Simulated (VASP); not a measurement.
# Cr (Im-3m) in VASP: further runs, part 2 of 2

VASP 6.6.1. Earlier steps stand in the parts before.

## Step 5: Relaxation of cell and atoms, PBE

The input, INCAR:

```
SYSTEM = Cr
PREC     = Accurate       ! precision mode
ENCUT    = 600            ! plane-wave cutoff, eV
EDIFF    = 1E-6           ! SCF threshold, eV
ISMEAR   = 0              ! smearing method
SIGMA    = 0.1            ! smearing width, eV
LREAL    = .FALSE.        ! projectors in reciprocal space
LASPH    = .TRUE.         ! aspherical terms in the spheres
NELM     = 100            ! most SCF steps
ALGO     = Fast           ! electronic algorithm
ISIF     = 3              ! what is computed and relaxed
LWAVE    = .FALSE.        ! write WAVECAR
LCHARG   = .FALSE.        ! write CHGCAR
GGA      = PE             ! functional
IBRION   = 2              ! ionic algorithm
NSW      = 100            ! ionic steps
EDIFFG   = -0.01          ! ionic threshold
```

The input, KPOINTS:

```
regular mesh
0
G
  26 26 26
  0 0 0
```

The input, POSCAR:

```
Cr
1.0
   -1.4248949824      1.4248949824      1.4248949824
    1.4248949824     -1.4248949824      1.4248949824
    1.4248949824      1.4248949824     -1.4248949824
Cr
1
Direct
    0.0000000000      0.0000000000      0.0000000000
```

Potentials or basis: VASP PAW PBE potentials, release 64 (Cr_pv).

Run with:

```console
$ cat potpaw_PBE.64/Cr_pv/POTCAR > POTCAR
$ mpirun -np 1 vasp_std > vasp.out
```

OUTCAR:

```text
SYSTEM = Cr
   PREC = Accurate
   ENCUT = 600
   EDIFF = 1E-6
   ISMEAR = 0
   LREAL = .FALSE.
   LASPH = .TRUE.
   NELM = 100
   ISIF = 3
   GGA = PE
   IBRION = 2
   NSW = 100
   EDIFFG = -0.01

 ion  position               nearest neighbor table
   1  0.000  0.000  0.000-

  LATTYP: Found a body centered cubic cell.
 ALAT       =     2.8497899648

  Lattice vectors:

 A1 = (  -1.4248949824,   1.4248949824,   1.4248949824)
 A2 = (   1.4248949824,  -1.4248949824,   1.4248949824)
 A3 = (   1.4248949824,   1.4248949824,  -1.4248949824)

Analysis of symmetry for initial positions (statically):
=====================================================================
 Subroutine PRICEL returns:
 Original cell was already a primitive cell.

 Routine SETGRP: Setting up the symmetry group for a
 body centered cubic supercell.

 Subroutine GETGRP returns: Found 48 space group operations
 (whereof 48 operations were pure point group operations)
 out of a pool of 48 trial point group operations.

The static configuration has the point symmetry O_h .

Analysis of symmetry for dynamics (positions and initial velocities):
=====================================================================
 Subroutine PRICEL returns:
 Original cell was already a primitive cell.

 Routine SETGRP: Setting up the symmetry group for a
 body centered cubic supercell.

 Subroutine GETGRP returns: Found 48 space group operations
 (whereof 48 operations were pure point group operations)
 out of a pool of 48 trial point group operations.

The dynamic configuration has the point symmetry O_h .

 Subroutine INISYM returns: Found 48 space group operations
 (whereof 48 operations are pure point group operations),
 and found     1 'primitive' translations

----------------------------------------------------------------------------------------

                                     Primitive cell

  volume of cell :      11.5720

  direct lattice vectors                    reciprocal lattice vectors
    -1.424894982  1.424894982  1.424894982     0.000000000  0.350903053  0.350903053
     1.424894982 -1.424894982  1.424894982     0.350903053  0.000000000  0.350903053
     1.424894982  1.424894982 -1.424894982     0.350903053  0.350903053  0.000000000

  length of vectors
     2.467990505  2.467990505  2.467990505     0.496251857  0.496251857  0.496251857

  position of ions in fractional coordinates (direct lattice)
     0.000000000  0.000000000  0.000000000

  ion indices of the primitive-cell ions
   primitive index   ion index
                 1           1

----------------------------------------------------------------------------------------

 KPOINTS: regular mesh

Automatic generation of k-mesh.
 Grid dimensions read from file:
 generate k-points for:   26   26   26

[... 46 lines left out ...]
   number of dos      NEDOS =    301   number of ions     NIONS =      1
   total plane-waves  NPLWV =   8000
   dimension x,y,z NGX =    20 NGY =   20 NGZ =   20
   dimension x,y,z NGXF=    40 NGYF=   40 NGZF=   40
   ions per type =               1
   NGX,Y,Z   is equivalent  to a cutoff of  13.47, 13.47, 13.47 a.u.
   NGXF,Y,Z  is equivalent  to a cutoff of  26.94, 26.94, 26.94 a.u.
 SYSTEM =  Cr
   PREC   = accura    normal or accurate (medium, high low for compatibility)
   ISTART =      0    job   : 0-new  1-cont  2-samecut
   ICHARG =      2    charge: 1-file 2-atom 10-const
   ISPIN  =      1    spin polarized calculation?
   LNONCOLLINEAR =      F non collinear calculations
   LSORBIT =      F    spin-orbit coupling
   LASPH  =      T    aspherical Exc in radial PAW
   ENCUT  =  600.0 eV  44.10 Ry    6.64 a.u.   4.93  4.93  4.93*2*pi/ulx,y,z
   NELM   =    100;   NELMIN=  2; NELMDL= -5     # of ELM steps
   EDIFF  = 0.1E-05   stopping-criterion for ELM
   LREAL  =      F    real-space projection
   EDIFFG = -.1E-01   stopping-criterion for IOM
   NSW    =    100    number of steps for IOM
   IBRION =      2    ionic relax: 0-MD 1-quasi-New 2-CG
   NFREE  =      1    steps in history (QN), initial steepest desc. (CG)
   ISIF   =      3    stress and relaxation
   ISYM   =      2    0-nonsym 1-usesym 2-fastsym
   POTIM  = 0.5000    time-step for ionic-motion
   TEBEG  =    0.0;   TEEND  =   0.0 temperature during run
   PSTRESS=    0.0 pullay stress
   NELECT =      12.0000    total number of electrons
   NUPDOWN=      -1.0000    fix difference up-down
   EMIN   =  10.00;   EMAX   =-10.00  energy-range for DOS
   EFERMI =   0.00;   METHOD = LEGACY
   ISMEAR =     0;   SIGMA  =   0.10  broadening in eV -4-tet -1-fermi 0-gaus
   EFERMI_NEDOS =   21; number of points for ismear=-14 and -15
   IALGO  =     68    algorithm
   IMIX   =      4    mixing-type and parameters
     AMIX     =   0.40;   BMIX     =  1.00
     AMIX_MAG =   1.60;   BMIX_MAG =  1.00
  volume/ion in A,a.u.               =      11.57        78.09
  Fermi-wavevector in a.u.,A,eV,Ry     =   1.657038  3.131347 37.358523  2.745774
  Thomas-Fermi vector in A             =   2.744859
   LORBIT       =      0    0 simple, 1 ext, 2 COOP (PROOUT), +10 PAW based schemes
   GGA     = PE    functional components
   LHFCALC =     F    Hartree Fock is set to
   AEXX    =    0.0000 exact exchange contribution
   IVDW    =     0    specifies the selected vdW correction
   LEPSILON=     F    determine dielectric tensor
   LRPA    =     F    only Hartree local field effects (RPA)
 conjugate gradient relaxation of ions
 non-spin polarized calculation
 RMM-DIIS sequential band-by-band and
 Gauss-broadening in eV      SIGMA  =   0.10
  energy-cutoff  :      600.00
  volume of cell :       11.57
 maximum number of plane-waves:       399
   NGX =  9   NGY =  9   NGZ =  9

--------------------------------------- Ionic step        1  -------------------------------------------

 number of electron      11.9999995 magnetization

 Free energy of the ion-electron system (eV)
  ---------------------------------------------------
  ext. energy  EPLUGINS =         0.00000000
  ---------------------------------------------------
  free energy    TOTEN  =        -9.51655304 eV

  energy without entropy =       -9.51246454  energy(sigma->0) =       -9.51450879

------------------------ aborting loop because EDIFF is reached ----------------------------------------

  FORCE on cell =-STRESS in cart. coord.  units (eV):
  Direction    XX          YY          ZZ          XY          YZ          ZX
  --------------------------------------------------------------------------------------
  -------------------------------------------------------------------------------------
  Total       -0.0732584     -0.0732584     -0.0732584     -0.0000000     -0.0000000      0.0000000
  in kB      -10.1428310    -10.1428310    -10.1428310     -0.0000000     -0.0000000      0.0000000
  external PRESSURE =     -10.1428310 kB  Pullay stress =       0.0000000 kB
[... 57 lines left out ...]
--------------------------------------- Ionic step        3  -------------------------------------------

 number of electron      11.9999996 magnetization

 Free energy of the ion-electron system (eV)
  ---------------------------------------------------
  ext. energy  EPLUGINS =         0.00000000
  ---------------------------------------------------
  free energy    TOTEN  =        -9.51669282 eV

  energy without entropy =       -9.51261595  energy(sigma->0) =       -9.51465439

 E-fermi :  10.9938     XC(G=0): -13.6845

 val. band max:       10.9911986605   @ k =  -0.3077   0.3462   0.2692
 cond. band min:      10.9975580817   @ k =  -0.3462   0.4231   0.2692
 fundamental gap:      0.0063594212
 Fermi energy:        10.9938414746

 k-point     1 :       0.0000    0.0000    0.0000
  band No.  band energies     occupation
      1     -31.7255      2.00000
      2     -31.7255      2.00000
      3     -31.7255      2.00000
      4       3.1350      2.00000
      5      10.0851      2.00000
      6      10.0851      2.00000
      7      10.0851      2.00000
      8      12.1437      0.00000
      9      12.1437      0.00000
     10      18.1072      0.00000
[... 287 lines left out ...]
 k-point    24 :       0.3846    0.0385    0.0000
  band No.  band energies     occupation
      1     -32.5651      2.00000
      2     -31.9933      2.00000
      3     -31.7366      2.00000
      4       6.5967      2.00000
      5       8.6646      2.00000
      6      10.9684      1.28055
      7      12.1083      0.00000
      8      12.4991      0.00000
      9      13.5313      0.00000
     10      18.1037      0.00000

 [... further k-points ...]

------------------------ aborting loop because EDIFF is reached ----------------------------------------

  FORCE on cell =-STRESS in cart. coord.  units (eV):
  Direction    XX          YY          ZZ          XY          YZ          ZX
  --------------------------------------------------------------------------------------
  -------------------------------------------------------------------------------------
  Total       -0.0088350     -0.0088350     -0.0088350      0.0000000     -0.0000000      0.0000000
  in kB       -1.2277252     -1.2277252     -1.2277252      0.0000000     -0.0000000      0.0000000
  external PRESSURE =      -1.2277252 kB  Pullay stress =       0.0000000 kB
[... 16 lines left out ...]
  FREE ENERGIE OF THE ION-ELECTRON SYSTEM (eV)
  ---------------------------------------------------
  free  energy   TOTEN  =        -9.5166928211 eV

  energy  without entropy=       -9.5126159539  energy(sigma->0) =       -9.51465439

 reached required accuracy - stopping structural energy minimisation
```

Run time: 1.9 min. Hardware: 1 thread of Intel Xeon Platinum 8259CL at 2.50GHz (Skylake/Cascade Lake), shared host; peak memory 0.19 GiB.

What came out:

```
Free energy                            : -9.5167 eV
Relaxed volume                         : 11.53 Å³/atom
Relaxed cell                           : a = 2.465 Å, b = 2.465 Å, c = 2.465 Å, α = 109.47°, β = 109.47°, γ = 109.47°
Space group after relaxing (to 0.05 Å) : Im-3m (No. 229)
Energy gained by relaxing              : 0.1 meV/atom
Ionic steps                            : 3
Pressure after relaxing                : -0.1 GPa
Band gap on the k mesh                 : zero (band 6 reaches 13.45 eV, above the bottom of band 7 at 10.09 eV)
```

Step by step:
| step | energy change (eV) | largest force (eV/Å) | pressure (GPa) | volume (Å³) |
| --- | --- | --- | --- | --- |
| 1 | 0.0000 | 0.0000 | -1.01 | 11.57 |
| 2 | 0.0003 | 0.0000 | 1.59 | 11.45 |
| 3 | -0.0001 | 0.0000 | -0.12 | 11.53 |

Final structure:
```xyz
1
Lattice="-1.4232 1.4232 1.4232 1.4232 -1.4232 1.4232 1.4232 1.4232 -1.4232" Properties=species:S:1:pos:R:3 pbc="T T T"
Cr    0.0000    0.0000    0.0000
```

Caveat: the run has no spin polarisation. Spin polarisation is off, so any magnetic state and its effect on volume and gap are missing.

## Step 6: The runs side by side

| task | cell | k mesh | cutoff (eV) | gap on the mesh (eV) | pressure (GPa) | relaxed volume (Å³/atom) |
| --- | --- | --- | --- | --- | --- | --- |
| single point | a = 2.466 Å, angles 109.5°, 1 atom | 28 × 28 × 28 | 520 | none | -0.5 | - |
| relaxation of cell and atoms | relaxed from a = 2.464 Å, angles 109.5°, 1 atom | 28 × 28 × 28 | 600 | none | 0.0 | 11.53 |
| single point | a = 2.467 Å, angles 109.5°, 1 atom | 26 × 26 × 26 | 520 | none | -0.3 | - |
| relaxation of cell and atoms | relaxed from a = 2.468 Å, angles 109.5°, 1 atom | 26 × 26 × 26 | 600 | none | -0.1 | 11.53 |

Alike in all rows: level PBE; potentials or basis VASP PAW PBE potentials, release 64 (Cr_pv); no spin polarisation; smearing gaussian 0.1 eV.

Caveats: the run has no spin polarisation.

Absolute energies hang on the potentials; compare differences alone.
